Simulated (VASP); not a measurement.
**Be2CdSe3: relaxation of cell and atoms with PBE**

Crystal: Be2CdSe3.

```xyz
6
Lattice="4.2775 0.0000 0.0000 -2.1388 3.7044 0.0000 0.0000 0.0000 8.8501" Properties=species:S:1:pos:R:3 pbc="T T T"
Be    0.0000    2.4696    1.4108
Be    2.1388    1.2348    7.4393
Cd    0.0000    0.0000    0.0000
Se    0.0000    0.0000    2.2496
Se    0.0000    0.0000    6.6005
Se    0.0000    0.0000    4.4250
```

The cell was generated, and may not be a known phase.

```yaml
Program: VASP 6.6.1
Task: relaxation of cell and atoms
Functional: PBE
Potentials_or_basis: VASP PAW PBE potentials, release 64 (Be, Cd, Se)
Cutoff: 600 eV
k_mesh: 3 × 3 × 2
Occupations: gaussian, width 0.15 eV
Spin: no spin polarisation
Dipole_correction: no
Further_INCAR_settings: ALGO = Normal; EDIFF = 1e-07; IBRION = 2; EDIFFG = -0.08; NSW = 36; ISIF = 3
```

* Relaxed volume: 21.40 Å³/atom
* Relaxed cell: a = 3.566 Å, b = 3.566 Å, c = 11.658 Å, α = 90.00°, β = 90.00°, γ = 120.00°
* Space group after relaxing (to 0.1 Å): P-3m1 (No. 164)
* Energy gained by relaxing: 1017.5 meV/atom
* Ionic steps: 21
* Pressure after relaxing: -0.4 GPa
* Largest force after relaxing: 0.064 eV/Å
* Band gap on the k mesh: zero (bands 17 and 18 overlap by 0.84 eV)

Forces in eV/Å, atoms in the order of the input:
```
Be   0.000  0.000  0.026
Be   0.000  0.000 -0.026
Cd   0.000  0.000  0.000
Se   0.000  0.000  0.064
Se   0.000  0.000 -0.064
Se   0.000  0.000  0.000
```

Stress tensor (GPa, compression positive):
```
-0.55  0.00  0.00
 0.00 -0.55  0.00
 0.00  0.00  0.03
```

Step by step:
| step | energy change (eV) | largest force (eV/Å) | pressure (GPa) | volume (Å³) |
| --- | --- | --- | --- | --- |
| 1 | 0.0000 | 0.2117 | 13.66 | 140.24 |
| 2 | -3.3396 | 1.4642 | -9.65 | 175.70 |
| 3 | -3.8795 | 0.6450 | -6.84 | 160.81 |
| 4 | -3.8878 | 0.7134 | -7.42 | 162.28 |
| 5 | -3.8865 | 0.6790 | -7.14 | 161.54 |
| 6 | -5.1574 | 0.8525 | -5.27 | 140.02 |
| 7 | -5.7023 | 0.8631 | -0.98 | 125.02 |
| 8 | -4.2757 | 0.6935 | 21.78 | 97.26 |
| 9 | -5.7603 | 0.8393 | 0.76 | 121.17 |
| 10 | -5.7717 | 0.8114 | 2.27 | 118.24 |
| 11 | -5.9226 | 0.6587 | 1.77 | 119.62 |
| 12 | -5.9376 | 0.5929 | 1.74 | 120.04 |
| 13 | -6.0282 | 0.4189 | 0.06 | 124.86 |
| 14 | -6.0430 | 0.3243 | -0.83 | 127.89 |
| 15 | -6.0611 | 0.1801 | 0.06 | 126.71 |
| 16 | -6.0620 | 0.2379 | 0.32 | 126.39 |
| 17 | -6.0724 | 0.1908 | 0.18 | 126.90 |
| 18 | -6.0770 | 0.1383 | 0.05 | 127.51 |
| 19 | -6.0877 | 0.1167 | -0.27 | 128.15 |
| 20 | -6.0979 | 0.0678 | -0.79 | 129.42 |
| 21 | -6.1047 | 0.0636 | -0.36 | 128.38 |

Final structure:
```
Be Cd Se
1.0
     3.56590    0.00000    0.00000
    -1.78295    3.08816    0.00000
     0.00000    0.00000   11.65845
Be Cd Se
2 1 3
Direct
  0.33333 0.66667 0.19311
  0.66667 0.33333 0.80689
  0.00000 0.00000 0.00000
  0.00000 0.00000 0.25324
  0.00000 0.00000 0.74676
  0.00000 0.00000 0.50000
```

Levels at points of the mesh, in eV from the Fermi level:
```csv
k point,band 12,band 13,band 14,band 15,band 16,band 17,band 18,band 19,band 20,band 21
"(0.00, 0.00, 0.00)",-1.86,-1.77,-1.77,-1.67,-1.57,0.75,0.75,3.02,3.58,3.89
"(0.00, 0.00, 0.50)",-1.82,-1.82,-1.81,-1.81,0.75,0.75,0.80,1.73,3.62,3.68
```

Wall time 9.9 min on 1 thread of Intel Xeon 8481C, with other jobs on the host, peak memory 0.32 GiB.

Caveat: the k points lie up to 0.68 Å⁻¹ apart in the final cell, too coarse for converged energies and pressures of a metal; a cell axis changed by over 15 % at a fixed basis, so the end point is rough; the relaxation stopped at a loose force limit of 0.08 eV/Å, so its end isn't a converged minimum.
